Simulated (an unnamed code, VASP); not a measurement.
# KH2: VASP beside the unnamed code

Contents of INCAR:

```
PREC     = Accurate       # precision mode
ENCUT    = 600            # plane-wave cutoff, eV
EDIFF    = 1E-6           # SCF threshold, eV
ISMEAR   = 0              # smearing method
SIGMA    = 0.02           # smearing width, eV
LREAL    = False          # projectors in reciprocal space
LASPH    = True           # aspherical terms in the spheres
NELM     = 60             # most SCF steps
ALGO     = Normal         # electronic algorithm
ISIF     = 3              # what is computed and relaxed
LWAVE    = False          # write WAVECAR
LCHARG   = False          # write CHGCAR
GGA      = PE             # functional
IBRION   = 2              # ionic algorithm
NSW      = 100            # ionic steps
EDIFFG   = -0.01          # ionic threshold
```

Contents of KPOINTS:

```
Automatic mesh
0
Gamma
  6 6 4
```

Contents of POSCAR:

```
KH2
1.0
    3.9363961033     -2.5543457510      0.0000000000
    3.9363961033      2.5543457510      0.0000000000
   -0.1918280945      0.0000000000      5.6490250624
K H
2 4
Direct
    0.8290240533      0.8290240533      0.7477667377
    0.1709759467      0.1709759467      0.2522332623
    0.5401749274      0.5401749274      0.0418182560
    0.1847922776      0.1847922776      0.7484671373
    0.4598250726      0.4598250726      0.9581817440
    0.8152077224      0.8152077224      0.2515328627
```

Input for the unnamed code:

```yaml
crystal:
  lattice:
    - [3.9363961033, -2.554345751, 0.0]
    - [3.9363961033, 2.554345751, 0.0]
    - [-0.1918280945, 0.0, 5.6490250624]
  atoms:
    - { symbol: K, position: [0.8290240533, 0.8290240533, 0.7477667377] }
    - { symbol: K, position: [0.1709759467, 0.1709759467, 0.2522332623] }
    - { symbol: H, position: [0.5401749274, 0.5401749274, 0.041818256] }
    - { symbol: H, position: [0.1847922776, 0.1847922776, 0.7484671373] }
    - { symbol: H, position: [0.4598250726, 0.4598250726, 0.958181744] }
    - { symbol: H, position: [0.8152077224, 0.8152077224, 0.2515328627] }
basis:
  ecutwfc: 420
kpoints:
  mp_grid: { grid: [6, 6, 4] }
hamiltonian:
  xc: pbe
scf:
  occupations: { method: gaussian, width: 0.02 }
output:
  forces: true
  stress: true
  eigenvalues: true
relax:
  adjacent_minimum: "off"
  f_tol: 0.01
  max_steps: 80
  cell: { stress_tol: 0.05 }
```

Change from the starting cell: the structure that the rattled cadmium chloride type (R-3m, No. 166) fell into.

Alike in both runs: task relaxation of cell and atoms; functional PBE; k mesh 6 × 6 × 4; occupations gaussian, width 0.02 eV; no spin polarisation.

|  | VASP | unnamed code |
| --- | --- | --- |
| version | VASP 6.6.1 | unnamed code |
| potentials or method | VASP PAW PBE potentials, release 64 (K_sv, H) | scalar-relativistic, plane waves, PAW |
| plane-wave cutoff (eV) | 600 | 420 |
| valence electrons in the cell | 22 | 22 |

|  | VASP | unnamed code | unnamed code less VASP |
| --- | --- | --- | --- |
| gap on the k mesh at the Fermi level, each at its own relaxed structure (eV) | 3.24 | 3.24 | -0.003 |
| relaxed volume (Å³/atom) | 18.92 | 18.95 | +0.031 |
| relaxed length of the cell vector where the two differ most in proportion (Å) | 4.691 | 4.694 | +0.0032 |

Time and hardware:

|  | VASP | unnamed code |
| --- | --- | --- |
| wall time | not given | 32 s |
| run on | 1 core | 1 thread |
| processor | Intel Xeon 8259CL | Arm Neoverse V1 |
| launch command | `mpirun -np 1 vasp_std > vasp.out` | `dft run input.yaml --threads 1 --pin off --max-ram 2560MiB --backend cpu --events-out ev --progress --plain --runs-dir out` |

Each time is that of a single run on a shared host, so it is rough. The unnamed code's time covers its whole relaxation, of 6 steps. The unnamed code was a development build. These times show the scale of the cost.
